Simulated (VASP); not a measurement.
Write the native input for VASP 6.6.1 that does the following.

* Task: single point
* Functional: LDA
* Potentials or basis: VASP PAW LDA potentials, release 64 (Pd, S)
* Cutoff: 500 eV
* k mesh: 6 × 6 × 6
* Occupations: gaussian, width 0.05 eV
* Spin: collinear spin
* Starting moments: [4.0, 0.0, 0.0] μB
* Hubbard terms: Pd d U = 3.0 eV, J = 0.9 eV
* Dipole correction: no
* LDAUTYPE: 1
* Hund's J: 0.9
* Further INCAR settings: ALGO = Normal; EDIFF = 1e-06; NBANDS = 22

The structure of PdS2 lies in POSCAR:

```
PdS2
1.0
    0.0000000000      2.9540081000      2.9540081000
    2.9540081000      0.0000000000      2.9540081000
    2.9540081000      2.9540081000      0.0000000000
Pd S
1 2
Direct
    0.0000000000      0.0000000000      0.0000000000
    0.2500000000      0.2500000000      0.2500000000
    0.7500000000      0.7500000000      0.7500000000
```

The input as run:

INCAR

```
PREC = Accurate
ENCUT = 500
EDIFF = 1E-6
ISMEAR = 0
SIGMA = 0.05
LREAL = False
LASPH = True
NELM = 200
ALGO = Normal
ISIF = 2
LWAVE = False
LCHARG = False
ISPIN = 2
MAGMOM = 4 0 0
LORBIT = 11
LMAXMIX = 4
LDAU = True
LDAUTYPE = 1
LDAUL = 2 -1
LDAUU = 3 0
LDAUJ = 0.9 0
LDAUPRINT = 1
NBANDS = 22
GGA_COMPAT = False
```

KPOINTS

```
regular mesh
0
Gamma
  6 6 6
```

Potentials or basis: VASP PAW LDA potentials, release 64 (Pd, S).

The run is started by

```console
$ cat potpaw_LDA.64/Pd/POTCAR potpaw_LDA.64/S/POTCAR > POTCAR
$ mpirun -np 1 vasp_std > vasp.out
```

Results of the run:

The pressure is -5.9 GPa, the band gap on the k mesh is zero (filled and empty bands overlap) and the net moment is 0.00 μB per cell. The valence electrons inside the program's atomic spheres are Pd 9.58; S 3.53.

Caveat: the cell stands under tension.

Run time: 50 s on 1 thread of Intel Xeon 8481C, with other jobs on the host, peak memory 0.17 GiB.
